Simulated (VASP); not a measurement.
Wanted: the native input for a VASP 6.6.1 run.

```
Task                               : single point
Functional                         : HSE06
Potentials or basis                : VASP PAW PBE potentials, release 64 (Si, C)
Cutoff                             : 520 eV
k mesh                             : 1 × 1 × 1
Occupations                        : fermi-dirac, width 0.01 eV
Spin                               : no spin polarisation
Dipole correction                  : no
Grid for exact exchange (PRECFOCK) : Fast
Further INCAR settings             : ALGO = Normal; EDIFF = 1e-06; NBANDS = 43
Share of exact exchange            : 0.25
Screening parameter                : 0.2079 1/Å
```

Si7C8:

```
Si C
1.0
     8.72000    0.00000    0.00000
     0.00000    4.36000    0.00000
     0.00000    0.00000    4.36000
Si C
7 8
Direct
  0.00188 0.00064 0.00693
  0.99682 0.49222 0.51122
  0.25461 0.00717 0.49529
  0.24908 0.50061 0.00226
  0.49842 0.00222 0.00435
  0.74952 0.99878 0.50206
  0.75458 0.50615 0.01799
  0.12749 0.24609 0.25029
  0.12383 0.75538 0.75413
  0.37361 0.24245 0.75588
  0.37498 0.76107 0.24845
  0.62532 0.25097 0.24405
  0.62385 0.75463 0.75299
  0.87849 0.24901 0.74385
  0.86651 0.73462 0.24099
```

The input as run:

POSCAR

```
Si7C8
1.0
    8.7200000000      0.0000000000      0.0000000000
    0.0000000000      4.3600000000      0.0000000000
    0.0000000000      0.0000000000      4.3600000000
Si C
7 8
Direct
    0.0018800000      0.0006360000      0.0069320000
    0.9968220000      0.4922230000      0.5112180000
    0.2546090000      0.0071650000      0.4952880000
    0.2490830000      0.5006130000      0.0022560000
    0.4984210000      0.0022250000      0.0043520000
    0.7495250000      0.9987770000      0.5020580000
    0.7545800000      0.5061460000      0.0179920000
    0.1274870000      0.2460880000      0.2502870000
    0.1238310000      0.7553760000      0.7541320000
    0.3736150000      0.2424540000      0.7558810000
    0.3749770000      0.7610710000      0.2484530000
    0.6253190000      0.2509690000      0.2440550000
    0.6238480000      0.7546320000      0.7529940000
    0.8784920000      0.2490050000      0.7438480000
    0.8665120000      0.7346220000      0.2409940000
```

INCAR.step1

```
PREC = Accurate ; ENCUT = 520
EDIFF = 1E-5 ; ISMEAR = -1
SIGMA = 0.01 ; LREAL = False
LASPH = True ; NELM = 120
ALGO = Normal ; ISIF = 2
LWAVE = True ; LCHARG = False
GGA = PE ; NBANDS = 43
GGA_COMPAT = False
```

INCAR.step2

```
PREC = Accurate ; ENCUT = 520
EDIFF = 1E-6 ; ISMEAR = -1
SIGMA = 0.01 ; LREAL = False
LASPH = True ; NELM = 120
ALGO = Normal ; ISIF = 2
LWAVE = False ; LCHARG = False
GGA = PE ; LHFCALC = True
HFSCREEN = 0.2079 ; PRECFOCK = Fast
ISTART = 1 ; NBANDS = 43
GGA_COMPAT = False
```

KPOINTS

```
Automatic mesh
0
Gamma
  1 1 1
```

Potentials or basis: VASP PAW PBE potentials, release 64 (Si, C).

Run with:

```console
$ cat potpaw_PBE.64/Si/POTCAR potpaw_PBE.64/C/POTCAR > POTCAR
$ cp INCAR.step1 INCAR
$ mpirun -np 1 vasp_gam > vasp.out
$ cp INCAR.step2 INCAR
$ mpirun -np 1 vasp_gam > vasp.out
```

It gave:

```json
{
  "Pressure": "0.4 GPa",
  "Largest force": "4.833 eV/Å"
}
```

Caveat: the k points lie up to 1.44 Å⁻¹ apart, too coarse for converged energies, forces and pressures; the PAW data sets were made with another functional, which shifts forces and pressure a little.

Wall time 72 s on 1 thread of Intel Xeon 8481C (shared host), peak memory 0.34 GiB.
